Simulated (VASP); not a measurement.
# CoSi2 (Immm) in VASP: notebook, part 2 of 2

VASP 6.6.1. The steps go on from the part before.

### 3 Single point, PBEsol (strain +0.0450 x Voigt [0, 0, 0, 1, 0, 0])

INCAR

```
PREC = Accurate
ENCUT = 520
EDIFF = 1E-7
ISMEAR = 0
SIGMA = 0.15
LREAL = F
LASPH = T
NELM = 60
ALGO = Normal
ISIF = 2
LWAVE = F
LCHARG = T
GGA = PS
LELF = T
LVHAR = T
NBANDS = 16
```

KPOINTS

```
Automatic mesh
0
Gamma
  16 16 16
```

POSCAR

```
CoSi2
1.0
    0.0000000000      2.7160196864      2.7160196864
    2.6562539720      0.0597657144      2.6562539720
    2.6562539720      2.6562539720      0.0597657144
Co Si
1 2
Direct
    0.0000000000      0.0000000000      0.0000000000
    0.2500000000      0.2500000000      0.2500000000
    0.7500000000      0.7500000000      0.7500000000
```

Potentials or basis: VASP PAW PBE potentials, release 64 (Co, Si).

Launch:

```bash
$ cat potpaw_PBE.64/Co/POTCAR potpaw_PBE.64/Si/POTCAR > POTCAR
$ mpirun -np 1 vasp_std > vasp.out
```

OUTCAR:

```text
PREC = Accurate
   ENCUT = 520
   EDIFF = 1E-7
   ISMEAR = 0
   LREAL = F
   LASPH = T
   NELM = 60
   ISIF = 2
   GGA = PS

 ion  position               nearest neighbor table
   1  0.000  0.000  0.000-   3 2.27   3 2.27   2 2.27   2 2.27   2 2.34   3 2.34   3 2.34   2 2.34

   2  0.250  0.250  0.250-   1 2.27   1 2.27   1 2.34   1 2.34   3 2.66   3 2.66   3 2.66   3 2.66
                             3 2.66   3 2.66
   3  0.750  0.750  0.750-   1 2.27   1 2.27   1 2.34   1 2.34   2 2.66   2 2.66   2 2.66   2 2.66
                             2 2.66   2 2.66

[... 648 lines left out ...]
     15      16.3994      0.00000
     16      16.8930      0.00000

 [... further k-points ...]
[... 5 lines left out ...]
  --------------------------------------------------------------------------------------
  -------------------------------------------------------------------------------------
  Total        0.1507269      0.0989471      0.0989471      0.0000000     -1.6649538      0.0000000
  in kB        6.4458833      4.2315045      4.2315045      0.0000000    -71.2022779      0.0000000
  external PRESSURE =       4.9696308 kB  Pullay stress =       0.0000000 kB

 VOLUME and BASIS-vectors are now :
 -----------------------------------------------------------------------------
  energy-cutoff  :      520.00
  volume of cell :       37.46
      direct lattice vectors                 reciprocal lattice vectors
     0.000000000  2.716019686  2.716019686    -0.188235013  0.184092922  0.184092922
     2.656253972  0.059765714  2.656253972     0.188235013 -0.192567788  0.192567788
     2.656253972  2.656253972  0.059765714     0.188235013  0.192567788 -0.192567788

 POSITION                                       TOTAL-FORCE (eV/Angst)
 -----------------------------------------------------------------------------------
      0.00000      0.00000      0.00000        -0.000000      0.000000     -0.000000
      1.32813      1.35801      1.35801        -0.432045     -0.000000     -0.000000
      3.98438      4.07403      4.07403         0.432045      0.000000      0.000000
 -----------------------------------------------------------------------------------
    total drift:                                0.000000     -0.000000     -0.000000

  FREE ENERGIE OF THE ION-ELECTRON SYSTEM (eV)
  ---------------------------------------------------
  free  energy   TOTEN  =       -20.9496069936 eV

  energy  without entropy=      -20.9380888008  energy(sigma->0) =      -20.94384790
```

OSZICAR:

```text
N       E                     dE             d eps       ncg     rms          rms(c)
DAV:   1     0.591672858344E+02    0.59167E+02   -0.67749E+03 19952   0.102E+03
DAV:   2    -0.194033814720E+02   -0.78571E+02   -0.70160E+02 22344   0.203E+02
DAV:   3    -0.225250527115E+02   -0.31217E+01   -0.30680E+01 25904   0.449E+01
DAV:   4    -0.225776630260E+02   -0.52610E-01   -0.52585E-01 23952   0.559E+00
DAV:   5    -0.225792770522E+02   -0.16140E-02   -0.16140E-02 26120   0.101E+00    0.154E+01
DAV:   6    -0.261962085556E+02   -0.36169E+01   -0.26218E+01 20960   0.107E+02    0.177E+01
DAV:   7    -0.209994926987E+02    0.51967E+01   -0.11688E+01 25008   0.834E+01    0.342E+00
DAV:   8    -0.209871008545E+02    0.12392E-01   -0.77764E-01 24072   0.568E+00    0.193E+00
DAV:   9    -0.209501529632E+02    0.36948E-01   -0.90089E-02 24008   0.559E+00    0.495E-01
DAV:  10    -0.209498047574E+02    0.34821E-03   -0.68227E-03 27960   0.132E+00    0.141E-01
DAV:  11    -0.209495954095E+02    0.20935E-03   -0.85313E-04 27136   0.533E-01    0.408E-02
DAV:  12    -0.209496089693E+02   -0.13560E-04   -0.53377E-05 23592   0.513E-02    0.145E-02
DAV:  13    -0.209496068661E+02    0.21032E-05   -0.44672E-06 29456   0.349E-02    0.637E-03
DAV:  14    -0.209496070089E+02   -0.14279E-06   -0.80845E-07 30264   0.900E-03    0.267E-03
DAV:  15    -0.209496069936E+02    0.15300E-07   -0.66054E-08 13720   0.510E-03
   1 F= -.20949607E+02 E0= -.20943848E+02  d E =-.115182E-01
```

stdout:

```text
POSCAR found type information on POSCAR CoSi
 POSCAR found :  2 types and       3 ions
 scaLAPACK will be used
 -----------------------------------------------------------------------------
|                                                                             |
|                                                                             |
|     You enforced a specific xc type in the INCAR file but a different       |
|     I HOPE YOU KNOW WHAT YOU ARE DOING!                                     |
|                                                                             |
 -----------------------------------------------------------------------------

 LDA part: xc-table for (Slater+PW92), standard interpolation
 POSCAR, INCAR and KPOINTS ok, starting setup
 FFT: planning ... GRIDC
 FFT: planning ... GRID_SOFT
 FFT: planning ... GRID
 WAVECAR not read
 entering main loop
```

It took 3 min on 1 thread of Intel Xeon 6975P-C (Granite Rapids), shared host; peak memory 0.46 GiB.

What came out:

| Quantity | Value |
| --- | --- |
| Free energy | -20.9496 eV |
| Pressure | 0.5 GPa |
| Largest force | 0.432 eV/Å |
| Band gap on the k mesh | zero (an odd number of electrons rules out a gap without spin polarisation) |

Forces on the atoms (eV/Å):
```
Co   0.000  0.000  0.000
Si  -0.432  0.000  0.000
Si   0.432  0.000  0.000
```

Stress tensor (GPa, compression positive):
```
 0.64  0.00  0.00
 0.00  0.42 -7.12
 0.00 -7.12  0.42
```

Levels at points of the mesh, in eV from the Fermi level:
| k point | band 7 | band 8 | band 9 | band 10 | band 11 | band 12 |
| --- | --- | --- | --- | --- | --- | --- |
| (0.00, 0.00, 0.00) | 0.95 | 3.12 | 3.33 | 3.51 | 3.55 | 3.77 |
| (0.50, 0.00, 0.00) | -1.69 | -0.41 | -0.21 | 2.96 | 3.58 | 3.64 |
| (0.00, 0.50, 0.00) | -1.67 | -0.69 | -0.54 | 2.56 | 3.35 | 3.40 |
| (0.50, 0.50, 0.00) | -2.03 | -1.99 | -1.38 | 1.69 | 2.90 | 8.57 |
| (0.00, 0.50, 0.50) | -1.99 | -1.93 | -1.38 | 1.63 | 2.99 | 8.65 |

Caveat: the cell differs from its parent crystal (strain +0.0450 x Voigt [0, 0, 0, 1, 0, 0]); the PAW data sets were made with another functional, which shifts forces and pressure a little; an odd number of electrons without spin polarisation forces a metal; a magnetic or distorted state may lie lower. Spin polarisation is off, so any magnetic state and its effect on volume and gap are missing.

### 4 Single point, PBEsol (strain -0.0300 x Voigt [0, 0, 0, 1, 0, 0])

INCAR

```
ALGO = Normal
EDIFF = 1E-6
ENCUT = 520
GGA = PS
ISIF = 2
ISMEAR = 0
LASPH = True
LCHARG = False
LREAL = False
LWAVE = False
NBANDS = 16
NELM = 100
PREC = Accurate
SIGMA = 0.15
```

KPOINTS

```
k-points
0
Gamma
  16 16 16
```

POSCAR

```
CoSi2
1.0
    0.0000000000      2.6164101624      2.6164101624
    2.6562539720     -0.0398438096      2.6562539720
    2.6562539720      2.6562539720     -0.0398438096
Co Si
1 2
Direct
    0.0000000000      0.0000000000      0.0000000000
    0.2500000000      0.2500000000      0.2500000000
    0.7500000000      0.7500000000      0.7500000000
```

Potentials or basis: VASP PAW PBE potentials, release 64 (Co, Si).

Launch:

```bash
$ cat potpaw_PBE.64/Co/POTCAR potpaw_PBE.64/Si/POTCAR > POTCAR
$ mpirun -np 1 vasp_std > vasp.out
```

OUTCAR:

```text
EDIFF = 1E-6
   ENCUT = 520
   GGA = PS
   ISIF = 2
   ISMEAR = 0
   LASPH = True
   LREAL = False
   NELM = 100
   PREC = Accurate

 ion  position               nearest neighbor table
   1  0.000  0.000  0.000-   3 2.28   2 2.28   3 2.28   2 2.28   3 2.32   2 2.32   2 2.32   3 2.32

   2  0.250  0.250  0.250-   1 2.28   1 2.28   1 2.32   1 2.32   3 2.66   3 2.66   3 2.66   3 2.66
                             3 2.66   3 2.66
   3  0.750  0.750  0.750-   1 2.28   1 2.28   1 2.32   1 2.32   2 2.66   2 2.66   2 2.66   2 2.66
                             2 2.66   2 2.66

  LATTYP: Found a body centered orthorhombic cell.
 ALAT       =     3.7001627364
 B/A-ratio  =     1.0304568528
 C/A-ratio  =     1.4357498095

  Lattice vectors:

 A1 = (  -2.6562539720,   0.0398438096,  -2.6562539720)
 A2 = (  -2.6562539720,  -0.0398438096,   2.6562539720)
 A3 = (   2.6562539720,   2.6562539720,  -0.0398438096)

Analysis of symmetry for initial positions (statically):
=====================================================================
 Subroutine PRICEL returns:
[... 173 lines left out ...]
 E-fermi :  10.3211     XC(G=0): -11.9690

 val. band max:       10.3187865684   @ k =  -0.3125   0.1875   0.0625
 cond. band min:      10.3215145127   @ k =  -0.1250   0.2500   0.1875
 fundamental gap:      0.0027279442
 Fermi energy:        10.3211294161

 k-point     1 :       0.0000    0.0000    0.0000
  band No.  band energies     occupation
      1      -2.9789      2.00000
      2       6.0813      2.00000
      3       6.1348      2.00000
      4       6.1956      2.00000
      5       8.3436      2.00000
      6       8.3469      2.00000
[... 433 lines left out ...]
      3       6.1292      2.00000
      4       6.3301      2.00000
      5       8.1421      2.00000
      6       8.3279      2.00000
[... 8 lines left out ...]
     15      16.2698      0.00000
     16      16.8799      0.00000

 [... further k-points ...]

------------------------ aborting loop because EDIFF is reached ----------------------------------------

  FORCE on cell =-STRESS in cart. coord.  units (eV):
  Direction    XX          YY          ZZ          XY          YZ          ZX
  --------------------------------------------------------------------------------------
  -------------------------------------------------------------------------------------
  Total        0.0616037      0.0406003      0.0406003      0.0000000      1.1154926      0.0000000
  in kB        2.6337595      1.7357955      1.7357955      0.0000000     47.6909756      0.0000000
  external PRESSURE =       2.0351169 kB  Pullay stress =       0.0000000 kB

 VOLUME and BASIS-vectors are now :
 -----------------------------------------------------------------------------
  energy-cutoff  :      520.00
  volume of cell :       37.47
      direct lattice vectors                 reciprocal lattice vectors
     0.000000000  2.616410162  2.616410162    -0.188235013  0.191101536  0.191101536
     2.656253972 -0.039843810  2.656253972     0.188235013 -0.185453214  0.185453214
     2.656253972  2.656253972 -0.039843810     0.188235013  0.185453214 -0.185453214

 POSITION                                       TOTAL-FORCE (eV/Angst)
 -----------------------------------------------------------------------------------
      0.00000      0.00000      0.00000         0.000000      0.000000     -0.000000
      1.32813      1.30821      1.30821         0.286065      0.000000      0.000000
      3.98438      3.92462      3.92462        -0.286065     -0.000000     -0.000000
 -----------------------------------------------------------------------------------
    total drift:                               -0.000000     -0.000000      0.000000

  FREE ENERGIE OF THE ION-ELECTRON SYSTEM (eV)
  ---------------------------------------------------
  free  energy   TOTEN  =       -20.9704941316 eV

  energy  without entropy=      -20.9591324715  energy(sigma->0) =      -20.96481330
```

stdout:

```text
POSCAR found type information on POSCAR CoSi
 POSCAR found :  2 types and       3 ions
 scaLAPACK will be used
 -----------------------------------------------------------------------------
|                                                                             |
|                                                                             |
|     You enforced a specific xc type in the INCAR file but a different       |
|     I HOPE YOU KNOW WHAT YOU ARE DOING!                                     |
|                                                                             |
 -----------------------------------------------------------------------------

 LDA part: xc-table for (Slater+PW92), standard interpolation
 POSCAR, INCAR and KPOINTS ok, starting setup
 FFT: planning ... GRIDC
 FFT: planning ... GRID_SOFT
 FFT: planning ... GRID
 WAVECAR not read
 entering main loop
```

It took 2.3 min on 1 thread of Intel Xeon 6975P-C (Granite Rapids), shared host; peak memory 0.45 GiB.

Results:

* Free energy: -20.9705 eV
* Pressure: 0.2 GPa
* Largest force: 0.286 eV/Å
* Band gap on the k mesh: zero (an odd number of electrons rules out a gap without spin polarisation)

Forces on the atoms (eV/Å):
```
Co   0.000  0.000  0.000
Si   0.286  0.000  0.000
Si  -0.286  0.000  0.000
```

Caveat: the cell differs from its parent crystal (strain -0.0300 x Voigt [0, 0, 0, 1, 0, 0]); the PAW data sets were made with another functional, which shifts forces and pressure a little; an odd number of electrons without spin polarisation forces a metal; a magnetic or distorted state may lie lower. Spin polarisation is off, so any magnetic state and its effect on volume and gap are missing.

### 5 Overview

| cell | gap on the mesh (eV) | pressure (GPa) | largest force (eV/Å) |
| --- | --- | --- | --- |
| a = 3.644, b = 3.757, c = 3.757 Å, angles 62.0, 61.0, 61.0°, 3 atoms | none | 0.8 | 0.58 |
| a = 3.841, b = 3.757, c = 3.757 Å, angles 58.5, 59.3, 59.3°, 3 atoms | none | 0.5 | 0.43 |
| a = 3.700, b = 3.757, c = 3.757 Å, angles 61.0, 60.5, 60.5°, 3 atoms | none | 0.2 | 0.29 |

Alike in all rows: task single point; level PBEsol; potentials or basis VASP PAW PBE potentials, release 64 (Co, Si); no spin polarisation; k mesh 16 × 16 × 16; cutoff (eV) 520; smearing gaussian 0.15 eV.

Caveats: the PAW data sets were made with another functional, which shifts forces and pressure a little; an odd number of electrons without spin polarisation forces a metal; a magnetic or distorted state may lie lower.

Total energies depend on the potentials used, so only differences within one code and one set of settings carry meaning.
